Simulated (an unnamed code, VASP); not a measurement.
SiHC in VASP and in the unnamed code

INCAR

```
  ALGO = Normal
  EDIFF = 1E-6
  EDIFFG = -0.01
  ENCUT = 600
  GGA = PE
  IBRION = 2
  ISIF = 3
  ISMEAR = 0
  LASPH = True
  LCHARG = False
  LREAL = False
  LWAVE = False
  NELM = 80
  NSW = 100
  PREC = Accurate
  SIGMA = 0.1
```

File KPOINTS:

```
k-points
0
Gamma
  18 18 16
```

Contents of POSCAR:

```
SiHC
1.0
    3.2598740659      0.0000000000      0.0000000000
   -1.6299370330      2.8231337542      0.0000000000
    0.0000000000      0.0000000000      2.8622904853
Si H C
1 1 1
Direct
    0.3333333333      0.6666666667      0.5000000000
    0.6666666667      0.3333333333      0.0000000000
    0.6666666667      0.3333333333      0.5000000000
```

Input for the unnamed code:

```yaml
crystal:
  lattice:
    - [3.2598740659, 0.0, 0.0]
    - [-1.629937033, 2.8231337542, 0.0]
    - [0.0, 0.0, 2.8622904853]
  atoms:
    - { symbol: Si, position: [0.3333333333, 0.6666666667, 0.5] }
    - { symbol: H, position: [0.6666666667, 0.3333333333, 0.0] }
    - { symbol: C, position: [0.6666666667, 0.3333333333, 0.5] }
basis:
  ecutwfc: 420
kpoints:
  mp_grid: { grid: [18, 18, 16] }
hamiltonian:
  xc: pbe
scf:
  occupations: { method: gaussian, width: 0.1 }
output:
  forces: true
  stress: true
  eigenvalues: true
relax:
  adjacent_minimum: "off"
  f_tol: 0.01
  max_steps: 80
  cell: { stress_tol: 0.05 }
```

Alike in both runs: task relaxation of cell and atoms; functional PBE; k mesh 18 × 18 × 16; occupations gaussian, width 0.1 eV; no spin polarisation.

|  | VASP | unnamed code |
| --- | --- | --- |
| version | VASP 6.6.1 | unnamed code |
| potentials or method | VASP PAW PBE potentials, release 64 (Si, H, C) | scalar-relativistic, plane waves, PAW |
| plane-wave cutoff (eV) | 600 | 420 |
| valence electrons in the cell | 9 | 9 |

```csv
,VASP,unnamed code,unnamed code less VASP
"gap on the k mesh at the Fermi level, each at its own relaxed structure (eV)",none,none,-
relaxed volume (Å³/atom),8.80,8.80,+0.003
relaxed length of the cell vector where the two differ most in proportion (Å),3.262,3.263,+0.0005
```

A gap of «none» marks a metal or a gap that the smearing closes.

How long it took:

- unnamed code: 44 s of wall time on 1 thread of an Intel Xeon at 2.7 GHz, started by `dft run input.yaml --threads 1 --pin off --max-ram 2560MiB --backend cpu --events-out ev --progress --plain --runs-dir out`.

Each time is that of a single run on a shared host, so it is rough. The unnamed code's time covers its whole relaxation, of 4 steps. The unnamed code was a development build. These times show the scale of the cost.
